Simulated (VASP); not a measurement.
Set up this calculation in VASP 6.6.1, as the native input.

- Task: relaxation of cell and atoms
- Functional: PBE
- Potentials or basis: VASP PAW PBE potentials, release 64 (Yb, B)
- Cutoff: 600 eV
- k mesh: 6 × 6 × 6
- Occupations: gaussian, width 0.1 eV
- Spin: no spin polarisation
- Dipole correction: no
- Further INCAR settings: ALGO = Normal; EDIFF = 1e-06; IBRION = 2; EDIFFG = -0.04; NSW = 90; ISIF = 3

The structure of YbB lies in POSCAR:

```
YbB
1.0
    3.0929206100      0.0000000000      0.0000000000
    0.0000000000      3.0929206100      0.0000000000
    0.0000000000      0.0000000000      3.0929206100
Yb B
1 1
Direct
    0.0000000000      0.0000000000      0.0000000000
    0.5000000000      0.5000000000      0.5000000000
```

These files were run (other wordings do the same):

INCAR

```
SYSTEM = YbB
PREC = Accurate
ENCUT = 600
EDIFF = 1E-6
ISMEAR = 0
SIGMA = 0.1
LREAL = .False.
LASPH = .True.
NELM = 80
ALGO = Normal
ISIF = 3
LWAVE = .False.
LCHARG = .False.
GGA = PE
IBRION = 2
NSW = 90
EDIFFG = -0.04
```

KPOINTS

```
Automatic mesh
0
Gamma
  6 6 6
  0 0 0
```

Potentials or basis: VASP PAW PBE potentials, release 64 (Yb, B).

Launch:

```console
$ cat potpaw_PBE.64/Yb/POTCAR potpaw_PBE.64/B/POTCAR > POTCAR
$ mpirun -np 1 vasp_std > vasp.out
```

It gave:

* Relaxed volume: 15.82 Å³/atom
* Relaxed cell: a = 3.163 Å, b = 3.163 Å, c = 3.163 Å, α = 90.00°, β = 90.00°, γ = 90.00°
* Space group after relaxing (to 0.05 Å): Pm-3m (No. 221)
* Energy gained by relaxing: 22.3 meV/atom
* Ionic steps: 3
* Pressure after relaxing: 0.0 GPa

Caveat: without U or exact exchange the f levels are misplaced, which can close gaps and shift moments and volumes.

Wall time 5.1 min on 1 thread of Intel Xeon 8259CL, on a shared host, peak memory 0.18 GiB.
